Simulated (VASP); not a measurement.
HoAuF4, 6 atoms in the cell. The typed cell holds 6 atoms: a = 3.468 Å, b = 4.225 Å, c = 9.281 Å, α = 72.59°, β = 90.01°, γ = 90.00°. The cell was generated, and may not be a known phase.

- Program: VASP 6.6.1
- Task: single point
- Functional: PBE
- Potentials or basis: VASP PAW PBE potentials, release 64 (Ho_3, Au, F), 4f in core
- Cutoff: 600 eV
- k mesh: 6 × 4 × 4
- Occupations: gaussian, width 0.1 eV
- Spin: no spin polarisation
- Dipole correction: no
- Further INCAR settings: ALGO = Normal; EDIFF = 1e-06; NBANDS = 33

Potentials or basis: VASP PAW PBE potentials, release 64 (Ho_3, Au, F), 4f in core.

The run is started by

```sh
$ cat potpaw_PBE.64/Ho_3/POTCAR potpaw_PBE.64/Au/POTCAR potpaw_PBE.64/F/POTCAR > POTCAR
$ mpirun -np 1 vasp_std > vasp.out
```

Hardware: 1 thread of Intel(R) Xeon(R) Processor (Emerald Rapids), on a shared host.

Task: Estimate the wall time of this run.

Result: It took 5.9 min on 1 thread of Intel(R) Xeon(R) Processor (Emerald Rapids), on a shared host, peak memory 0.44 GiB. Counts: scf iterations 15, k points 52.
